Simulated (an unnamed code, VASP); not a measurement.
**Two plane-wave programs on SrTe**

File INCAR:

```
PREC     = Accurate       # precision mode
ENCUT    = 500            # plane-wave cutoff, eV
EDIFF    = 1E-6           # SCF threshold, eV
ISMEAR   = 0              # smearing method
SIGMA    = 0.01           # smearing width, eV
LREAL    = F              # projectors in reciprocal space
LASPH    = T              # aspherical terms in the spheres
NELM     = 120            # most SCF steps
ALGO     = Normal         # electronic algorithm
ISIF     = 2              # what is computed and relaxed
LWAVE    = F              # write WAVECAR
LCHARG   = F              # write CHGCAR
GGA      = PE             # functional
NBANDS   = 15             # bands
GGA_COMPAT= F
```

Contents of KPOINTS:

```
Automatic mesh
0
Gamma
  3 3 3
```

File POSCAR:

```
SrTe
1.0
    4.0789690153      0.0000000000      0.0000000000
    0.0000000000      4.0789690153      0.0000000000
    0.0000000000      0.0000000000      4.0789690153
Sr Te
1 1
Direct
    0.0000000000      0.0000000000      0.0000000000
    0.5000000000      0.5000000000      0.5000000000
```

Input for the unnamed code:

```yaml
crystal:
  lattice:
    - [4.0789690153, 0.0, 0.0]
    - [0.0, 4.0789690153, 0.0]
    - [0.0, 0.0, 4.0789690153]
  atoms:
    - { symbol: Sr, position: [0.0, 0.0, 0.0] }
    - { symbol: Te, position: [0.5, 0.5, 0.5] }
kpoints:
  mp_grid: { grid: [3, 3, 3] }
hamiltonian:
  xc: pbe
scf:
  occupations: { method: fixed }
  n_extra_bands: 4
output:
  forces: true
  stress: true
  eigenvalues: true
```

Alike in both runs: task single point; functional PBE; k mesh 3 × 3 × 3; no spin polarisation.

|  | VASP | unnamed code |
| --- | --- | --- |
| version | VASP 6.6.1 | unnamed code |
| potentials or method | VASP PAW PBE potentials, release 64 (Sr_sv, Te) | plane waves |
| plane-wave cutoff (eV) | 500 | 420 |
| occupations | gaussian, width 0.01 eV | fixed |
| valence electrons in the cell | 16 | 26 |

The unnamed code gave:

```
gap on the k mesh at the Fermi level (eV) : 1.37
pressure (GPa)                            : 0.8
```

Problem. Estimate VASP's values.

Solution. gap on the k mesh at the Fermi level (eV): 1.35; pressure (GPa): 0.9.

VASP's potentials hold 16 valence electrons a cell and the unnamed code's 26, so a difference there can come from the potentials and not from the codes.

The k mesh is coarse, so the values compare programs but aren't converged. Neither program's run includes spin-orbit coupling.

Cost of the runs:

- unnamed code: 0.61 s of wall time on 4 threads of an Arm Neoverse N1, started by `dft run input.yaml --threads 4 --pin off --max-ram 3686MiB --backend cpu --events-out ev --progress --plain --runs-dir out`.

Each time is that of a single run on a shared host, so it is rough. A run may also have computed things that aren't shown. The unnamed code was a development build.
